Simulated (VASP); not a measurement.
Wanted: the native input for a VASP 6.6.1 run.

| Item | Value |
| --- | --- |
| Task | single point |
| Functional | PBEsol |
| Potentials or basis | VASP PAW PBE potentials, release 64 (Ge_d, Mg) |
| Cutoff | 600 eV |
| k mesh | 7 × 7 × 4 |
| Occupations | fermi-dirac, width 0.05 eV |
| Spin | no spin polarisation |
| Dipole correction | no |
| Further INCAR settings | ALGO = Normal; EDIFF = 1e-06; NBANDS = 39 |

The structure of MgGe2 lies in POSCAR:

```
MgGe2
1.0
    5.5029865400     -1.7946311500      0.0000000000
    5.5399834600      1.9050608500      0.0000000000
   -3.2176250000     -0.0321762500      6.0077740000
Ge Mg
4 2
Direct
    0.5292340000      0.5292340000      0.2936210000
    0.4707660000      0.4707660000      0.7063790000
    0.8803900000      0.8803900000      0.9854400000
    0.1196100000      0.1196100000      0.0145600000
    0.8152860000      0.8152860000      0.3492530000
    0.1847140000      0.1847140000      0.6507470000
```

One way to write it, as run:

INCAR

```
PREC     = Accurate       # precision mode
ENCUT    = 600            # plane-wave cutoff, eV
EDIFF    = 1E-6           # SCF threshold, eV
ISMEAR   = -1             # smearing method
SIGMA    = 0.05           # smearing width, eV
LREAL    = F              # projectors in reciprocal space
LASPH    = T              # aspherical terms in the spheres
NELM     = 120            # most SCF steps
ALGO     = Normal         # electronic algorithm
ISIF     = 2              # what is computed and relaxed
LWAVE    = F              # write WAVECAR
LCHARG   = T              # write CHGCAR
GGA      = PS             # functional
LELF     = T              # ELF
LVHAR    = T            
NBANDS   = 39             # bands
GGA_COMPAT= F
```

KPOINTS

```
regular mesh
0
Gamma
  7 7 4
```

Potentials or basis: VASP PAW PBE potentials, release 64 (Ge_d, Mg).

Run with:

```bash
$ cat potpaw_PBE.64/Ge_d/POTCAR potpaw_PBE.64/Mg/POTCAR > POTCAR
$ mpirun -np 1 vasp_std > vasp.out
```

Results of the run:

```json
{
  "Pressure": "-2.9 GPa",
  "Largest force": "0.185 eV/Å",
  "Band gap on the k mesh": "zero (bands 30 and 31 overlap by 1.98 eV)"
}
```

Caveat: the PAW data sets were made with another functional, which shifts forces and pressure a little.

Wall time 15 min on 1 thread of Oxide Virtual Turin-like Processor, on a shared host, peak memory 0.62 GiB.
